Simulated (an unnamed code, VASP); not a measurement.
## Al15BN16 in VASP and in the unnamed code

```
CELL_PARAMETERS angstrom
6.22600 0.00000 0.00000
-3.11300 5.39187 0.00000
0.00000 0.00000 9.96200
ATOMIC_POSITIONS crystal
B 0.16667 0.33333 0.00000
Al 0.16667 0.33333 0.50000
Al 0.16667 0.83333 0.00000
Al 0.16667 0.83333 0.50000
Al 0.66667 0.33333 0.00000
Al 0.66667 0.33333 0.50000
Al 0.66667 0.83333 0.00000
Al 0.66667 0.83333 0.50000
Al 0.33333 0.16667 0.25000
Al 0.33333 0.16667 0.75000
Al 0.33333 0.66667 0.25000
Al 0.33333 0.66667 0.75000
Al 0.83333 0.16667 0.25000
Al 0.83333 0.16667 0.75000
Al 0.83333 0.66667 0.25000
Al 0.83333 0.66667 0.75000
N 0.16667 0.33333 0.19000
N 0.16667 0.33333 0.69000
N 0.16667 0.83333 0.19000
N 0.16667 0.83333 0.69000
N 0.66667 0.33333 0.19000
N 0.66667 0.33333 0.69000
N 0.66667 0.83333 0.19000
N 0.66667 0.83333 0.69000
N 0.33333 0.16667 0.44000
N 0.33333 0.16667 0.94000
N 0.33333 0.66667 0.44000
N 0.33333 0.66667 0.94000
N 0.83333 0.16667 0.44000
N 0.83333 0.16667 0.94000
N 0.83333 0.66667 0.44000
N 0.83333 0.66667 0.94000
```

Alike in both runs: task relaxation of the atoms; functional PBE; k mesh 4 × 4 × 2; occupations fermi-dirac, width 0.01 eV; no spin polarisation.

|  | VASP | unnamed code |
| --- | --- | --- |
| version | VASP 6.6.1 | unnamed code |
| potentials or method | VASP PAW PBE potentials, release 64 (B, Al, N) | plane-wave PAW, scalar-relativistic |
| plane-wave cutoff (eV) | 520 | 420 |
| valence electrons in the cell | 128 | 128 |

```csv
,VASP,unnamed code,unnamed code less VASP
"gap on the k mesh at the Fermi level, each at its own relaxed structure (eV)",3.67,3.67,-0.003
```

The unnamed code's warnings: stress scf threshold loose.

Run times:

- unnamed code: 138 s of wall time on 1 thread of an Arm Neoverse V1, started by `dft run input.yaml --threads 1 --pin off --max-ram 3072MiB --backend cpu --events-out ev --progress --plain --runs-dir out`.

Each run was timed once on a shared host, so it is rough. The unnamed code's time covers its whole relaxation, of 6 steps. The unnamed code was a development build. These times show the scale of the cost.
